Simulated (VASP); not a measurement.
# Mn3Sn (P6_3/mmc) in VASP: single point with PBE

Aim: the single point of Mn3Sn with PBE.

All numbers are computed with VASP 6.6.1; they aren't measurements. Logs are shortened: lines on timing, memory, paths and dates and some standing lists are left out, and cuts for length are marked.

## 1. The cell of the first run

Symmetry: P6_3/mmc, No. 194, hexagonal system. Conventional cell: a = 5.557 Å, b = 5.557 Å, c = 4.179 Å, α = 90.00°, β = 90.00°, γ = 120.00°. Mn (site symmetry mm2) has 8 Mn at 2.39 to 3.17 Å and 4 Sn at 2.78 to 2.79 Å within 3.2 Å. Sn (site symmetry -6m2) has 12 Mn at 2.78 to 2.79 Å and 6 Sn at 3.83 Å within 3.9 Å.

## 2. Single point, PBE (13.97 Å³/atom)

The input, INCAR:

```
SYSTEM = Mn3Sn
  PREC = Accurate
  ENCUT = 520
  EDIFF = 1E-6
  ISMEAR = 0
  SIGMA = 0.05
  LREAL = .False.
  LASPH = .True.
  NELM = 80
  ALGO = Fast
  ISIF = 2
  LWAVE = .False.
  LCHARG = .False.
  GGA = PE
  NBANDS = 63
```

The input, KPOINTS:

```
Automatic mesh
0
Gamma
  8 8 8
  0 0 0
```

The input, POSCAR:

```
Mn3Sn
1.0
    5.5573759230      0.0000000000      0.0000000000
   -2.7786879615      4.8128287277      0.0000000000
    0.0000000000      0.0000000000      4.1786887541
Mn Sn
6 2
Direct
    0.8565536728      0.7131073457      0.2500000000
    0.1434463272      0.8565536728      0.7500000000
    0.2868926543      0.1434463272      0.2500000000
    0.1434463272      0.2868926543      0.7500000000
    0.8565536728      0.1434463272      0.2500000000
    0.7131073457      0.8565536728      0.7500000000
    0.3333333333      0.6666666667      0.2500000000
    0.6666666667      0.3333333333      0.7500000000
```

Potentials or basis: VASP PAW PBE potentials, release 64 (Mn_pv, Sn_d).

Launch:

```
cat potpaw_PBE.64/Mn_pv/POTCAR potpaw_PBE.64/Sn_d/POTCAR > POTCAR
mpirun -np 1 vasp_std > vasp.out
```

OUTCAR:

```text
SYSTEM = Mn3Sn
   PREC = Accurate
   ENCUT = 520
   EDIFF = 1E-6
   ISMEAR = 0
   LREAL = .False.
   LASPH = .True.
   NELM = 80
   ISIF = 2
   GGA = PE

 ion  position               nearest neighbor table
   1  0.857  0.713  0.250-   3 2.39   5 2.39   6 2.50   6 2.50   2 2.50   2 2.50   8 2.78   8 2.78
                             7 2.79   7 2.79   5 3.17   3 3.17
   2  0.143  0.857  0.750-   6 2.39   4 2.39   1 2.50   1 2.50   3 2.50   3 2.50   7 2.78   7 2.78
                             8 2.79   8 2.79   6 3.17   4 3.17
   3  0.287  0.143  0.250-   5 2.39   1 2.39   4 2.50   4 2.50   2 2.50   2 2.50   8 2.78   8 2.78
                             7 2.79   7 2.79   5 3.17   1 3.17
   4  0.143  0.287  0.750-   2 2.39   6 2.39   3 2.50   3 2.50   5 2.50   5 2.50   7 2.78   7 2.78
                             8 2.79   8 2.79   2 3.17   6 3.17
   5  0.857  0.143  0.250-   3 2.39   1 2.39   4 2.50   4 2.50   6 2.50   6 2.50   8 2.78   8 2.78
                             7 2.79   7 2.79   3 3.17   1 3.17
   6  0.713  0.857  0.750-   2 2.39   4 2.39   1 2.50   1 2.50   5 2.50   5 2.50   7 2.78   7 2.78
                             8 2.79   8 2.79   2 3.17   4 3.17
   7  0.333  0.667  0.250-   2 2.78   2 2.78   6 2.78   6 2.78   4 2.78   4 2.78   1 2.79   1 2.79
                             3 2.79   5 2.79   3 2.79   5 2.79
   8  0.667  0.333  0.750-   5 2.78   5 2.78   3 2.78   3 2.78   1 2.78   1 2.78   4 2.79   4 2.79
                             2 2.79   6 2.79   2 2.79   6 2.79

  LATTYP: Found a hexagonal cell.
 ALAT       =     5.5573759230
 C/A-ratio  =     0.7519175978

  Lattice vectors:

 A1 = (   5.5573759230,   0.0000000000,   0.0000000000)
 A2 = (  -2.7786879615,   4.8128287277,   0.0000000000)
 A3 = (   0.0000000000,   0.0000000000,   4.1786887541)

Analysis of symmetry for initial positions (statically):
=====================================================================
 Subroutine PRICEL returns:
 Original cell was already a primitive cell.

 Routine SETGRP: Setting up the symmetry group for a
 hexagonal supercell.

 Subroutine GETGRP returns: Found 24 space group operations
 (whereof 12 operations were pure point group operations)
 out of a pool of 24 trial point group operations.

The static configuration has the point symmetry D_3d.
 The point group associated with its full space group is D_6h.

Analysis of symmetry for dynamics (positions and initial velocities):
=====================================================================
 Subroutine PRICEL returns:
 Original cell was already a primitive cell.

 Routine SETGRP: Setting up the symmetry group for a
 hexagonal supercell.

 Subroutine GETGRP returns: Found 24 space group operations
 (whereof 12 operations were pure point group operations)
 out of a pool of 24 trial point group operations.

The dynamic configuration has the point symmetry D_3d.
 The point group associated with its full space group is D_6h.

 Subroutine INISYM returns: Found 24 space group operations
 (whereof 12 operations are pure point group operations),
 and found     1 'primitive' translations

----------------------------------------------------------------------------------------

                                     Primitive cell

  volume of cell :     111.7661

  direct lattice vectors                    reciprocal lattice vectors
     5.557375923  0.000000000  0.000000000     0.179941039  0.103889008  0.000000000
    -2.778687962  4.812828728  0.000000000     0.000000000  0.207778015  0.000000000
     0.000000000  0.000000000  4.178688754     0.000000000  0.000000000  0.239309520

  length of vectors
     5.557375923  5.557375923  4.178688754     0.207778015  0.207778015  0.239309520

  position of ions in fractional coordinates (direct lattice)
     0.856553673  0.713107346  0.250000000
     0.143446327  0.856553673  0.750000000
     0.286892654  0.143446327  0.250000000
     0.143446327  0.286892654  0.750000000
     0.856553673  0.143446327  0.250000000
     0.713107346  0.856553673  0.750000000
     0.333333333  0.666666667  0.250000000
     0.666666667  0.333333333  0.750000000

  ion indices of the primitive-cell ions
   primitive index   ion index
                 1           1
                 2           2
                 3           3
                 4           4
                 5           5
                 6           6
                 7           7
                 8           8

----------------------------------------------------------------------------------------

 KPOINTS: Automatic mesh

Automatic generation of k-mesh.
 Grid dimensions read from file:
 generate k-points for:    8    8    8

 Generating k-lattice:

  Cartesian coordinates                     Fractional coordinates (reciprocal lattice)
     0.022492630  0.012986126  0.000000000     0.125000000  0.000000000  0.000000000
     0.000000000  0.025972252  0.000000000     0.000000000  0.125000000  0.000000000
     0.000000000  0.000000000  0.029913690     0.000000000  0.000000000  0.125000000

  Length of vectors
     0.025972252  0.025972252  0.029913690

  Shift w.r.t. Gamma in fractional coordinates (k-lattice)
     0.000000000  0.000000000  0.000000000

 Subroutine IBZKPT returns following result:
 ===========================================

 Found     50 irreducible k-points:

 Following reciprocal coordinates:
            Coordinates               Weight
  0.000000  0.000000  0.000000      1.000000
  0.125000  0.000000  0.000000      6.000000
  0.250000  0.000000  0.000000      6.000000
  0.375000 -0.000000  0.000000      6.000000
  0.500000  0.000000  0.000000      3.000000
  0.125000  0.125000  0.000000      6.000000
[... 16 lines left out ...]
  0.250000  0.000000  0.250000     12.000000
  0.375000 -0.000000  0.250000     12.000000
 [... further k-points ...]
   k-points           NKPTS =     50   k-points in BZ     NKDIM =     50   number of bands    NBANDS=     63
   number of dos      NEDOS =    301   number of ions     NIONS =      8
   total plane-waves  NPLWV =  56448
   dimension x,y,z NGX =    42 NGY =   42 NGZ =   32
   dimension x,y,z NGXF=    84 NGYF=   84 NGZF=   64
   ions per type =               6   2
   NGX,Y,Z   is equivalent  to a cutoff of  12.56, 12.56, 12.73 a.u.
   NGXF,Y,Z  is equivalent  to a cutoff of  25.13, 25.13, 25.46 a.u.
 SYSTEM =  Mn3Sn
   PREC   = accura    normal or accurate (medium, high low for compatibility)
   ISTART =      0    job   : 0-new  1-cont  2-samecut
   ICHARG =      2    charge: 1-file 2-atom 10-const
   ISPIN  =      1    spin polarized calculation?
   LNONCOLLINEAR =      F non collinear calculations
   LSORBIT =      F    spin-orbit coupling
   LASPH  =      T    aspherical Exc in radial PAW
   ENCUT  =  520.0 eV  38.22 Ry    6.18 a.u.  10.33 10.33  7.77*2*pi/ulx,y,z
   NELM   =     80;   NELMIN=  2; NELMDL= -5     # of ELM steps
   EDIFF  = 0.1E-05   stopping-criterion for ELM
   LREAL  =      F    real-space projection
   EDIFFG = 0.1E-04   stopping-criterion for IOM
   NSW    =      0    number of steps for IOM
   IBRION =     -1    ionic relax: 0-MD 1-quasi-New 2-CG
   NFREE  =      0    steps in history (QN), initial steepest desc. (CG)
   ISIF   =      2    stress and relaxation
   ISYM   =      2    0-nonsym 1-usesym 2-fastsym
   POTIM  = 0.5000    time-step for ionic-motion
   TEBEG  =    0.0;   TEEND  =   0.0 temperature during run
   PSTRESS=    0.0 pullay stress
   NELECT =     106.0000    total number of electrons
   NUPDOWN=      -1.0000    fix difference up-down
   EMIN   =  10.00;   EMAX   =-10.00  energy-range for DOS
   EFERMI =   0.00;   METHOD = LEGACY
   ISMEAR =     0;   SIGMA  =   0.05  broadening in eV -4-tet -1-fermi 0-gaus
   EFERMI_NEDOS =   21; number of points for ismear=-14 and -15
   IALGO  =     68    algorithm
   IMIX   =      4    mixing-type and parameters
     AMIX     =   0.40;   BMIX     =  1.00
     AMIX_MAG =   1.60;   BMIX_MAG =  1.00
  volume/ion in A,a.u.               =      13.97        94.28
  Fermi-wavevector in a.u.,A,eV,Ry     =   1.608447  3.039524 35.199650  2.587101
  Thomas-Fermi vector in A             =   2.704315
   LORBIT       =      0    0 simple, 1 ext, 2 COOP (PROOUT), +10 PAW based schemes
   GGA     = PE    functional components
   LHFCALC =     F    Hartree Fock is set to
   AEXX    =    0.0000 exact exchange contribution
   IVDW    =     0    specifies the selected vdW correction
   LEPSILON=     F    determine dielectric tensor
   LRPA    =     F    only Hartree local field effects (RPA)
 non-spin polarized calculation
 RMM-DIIS sequential band-by-band and
 Gauss-broadening in eV      SIGMA  =   0.05
  energy-cutoff  :      520.00
  volume of cell :      111.77
 maximum number of plane-waves:      3040
 NGX is ok and might be reduce to    42

 number of electron     105.9999919 magnetization

 Free energy of the ion-electron system (eV)
  ---------------------------------------------------
  ext. energy  EPLUGINS =         0.00000000
  ---------------------------------------------------
  free energy    TOTEN  =       -58.85873311 eV

  energy without entropy =      -58.83089279  energy(sigma->0) =      -58.84481295

 E-fermi :  10.3864     XC(G=0): -12.8070

 val. band max:       10.3861711042   @ k =   0.3750   0.2500   0.2500
 cond. band min:      10.3884401531   @ k =   0.2500   0.2500   0.5000
 fundamental gap:      0.0022690489
 Fermi energy:        10.3863879092

 k-point     1 :       0.0000    0.0000    0.0000
  band No.  band energies     occupation
      1     -37.9755      2.00000
      2     -37.9065      2.00000
      3     -37.8698      2.00000
      4     -37.7591      2.00000
      5     -37.7591      2.00000
      6     -37.7453      2.00000
[... 55 lines left out ...]
     62      11.8219      0.00000
     63      11.8257      0.00000

 k-point     2 :       0.1250    0.0000    0.0000
  band No.  band energies     occupation
      1     -37.9733      2.00000
      2     -37.9062      2.00000
      3     -37.8676      2.00000
      4     -37.7588      2.00000
      5     -37.7576      2.00000
      6     -37.7452      2.00000
[... 55 lines left out ...]
     62      11.6920      0.00000
     63      11.8407      0.00000

 k-point     3 :       0.2500    0.0000    0.0000
  band No.  band energies     occupation
      1     -37.9678      2.00000
      2     -37.9054      2.00000
      3     -37.8624      2.00000
      4     -37.7579      2.00000
      5     -37.7536      2.00000
      6     -37.7451      2.00000
[... 1375 lines left out ...]
     62      11.4140      0.00000
     63      11.7783      0.00000

 k-point    24 :       0.3750   -0.0000    0.2500
  band No.  band energies     occupation
      1     -37.9564      2.00000
      2     -37.9228      2.00000
      3     -37.8323      2.00000
      4     -37.8269      2.00000
      5     -37.7873      2.00000
      6     -37.7797      2.00000
[... 55 lines left out ...]
     62      11.5197      0.00000
     63      11.8282      0.00000

 [... further k-points ...]

------------------------ aborting loop because EDIFF is reached ----------------------------------------

  FORCE on cell =-STRESS in cart. coord.  units (eV):
  Direction    XX          YY          ZZ          XY          YZ          ZX
  --------------------------------------------------------------------------------------
  -------------------------------------------------------------------------------------
  Total       -3.7568123     -3.7568123     -3.6803983      0.0000000      0.0000000      0.0000000
  in kB      -53.8542366    -53.8542366    -52.7588344      0.0000000      0.0000000      0.0000000
  external PRESSURE =     -53.4891025 kB  Pullay stress =       0.0000000 kB

 VOLUME and BASIS-vectors are now :
 -----------------------------------------------------------------------------
  energy-cutoff  :      520.00
  volume of cell :      111.77
      direct lattice vectors                 reciprocal lattice vectors
     5.557375923  0.000000000  0.000000000     0.179941039  0.103889008  0.000000000
    -2.778687962  4.812828728  0.000000000     0.000000000  0.207778015  0.000000000
     0.000000000  0.000000000  4.178688754     0.000000000  0.000000000  0.239309520

 POSITION                                       TOTAL-FORCE (eV/Angst)
 -----------------------------------------------------------------------------------
      2.77869      3.43206      1.04467        -0.000000     -0.009298      0.000000
     -1.58291      4.12245      3.13402         0.008052     -0.004649      0.000000
      1.19578      0.69038      1.04467         0.008052      0.004649     -0.000000
      0.00000      1.38077      3.13402         0.000000      0.009298     -0.000000
      4.36160      0.69038      1.04467        -0.008052      0.004649      0.000000
      1.58291      4.12245      3.13402        -0.008052     -0.004649      0.000000
     -0.00000      3.20855      1.04467         0.000000     -0.000000      0.000000
      2.77869      1.60428      3.13402         0.000000      0.000000      0.000000
 -----------------------------------------------------------------------------------
    total drift:                               -0.000000      0.000000      0.000000

  FREE ENERGIE OF THE ION-ELECTRON SYSTEM (eV)
  ---------------------------------------------------
  free  energy   TOTEN  =       -58.8587331052 eV

  energy  without entropy=      -58.8308927928  energy(sigma->0) =      -58.84481295
```

It took 4.1 min on 1 thread of Intel Xeon 6975P-C (Granite Rapids), shared host; peak memory 0.4 GiB.

Results:

```yaml
Free_energy: -58.8587 eV
Pressure: -5.3 GPa
Largest_force: 0.009 eV/Å
Band_gap_on_the_k_mesh: zero (bands 53 and 54 overlap by 0.37 eV)
```

Forces in eV/Å, atoms in the order of the input:
```
Mn   0.000 -0.009  0.000
Mn   0.008 -0.005  0.000
Mn   0.008  0.005  0.000
Mn   0.000  0.009  0.000
Mn  -0.008  0.005  0.000
Mn  -0.008 -0.005  0.000
Sn   0.000  0.000  0.000
Sn   0.000  0.000  0.000
```

Caveat: the cell stands under tension; spin-orbit coupling is left out, which moves the levels of the heavy elements; the run has no spin polarisation. Spin polarisation is off, so any magnetic state and its effect on volume and gap are missing.
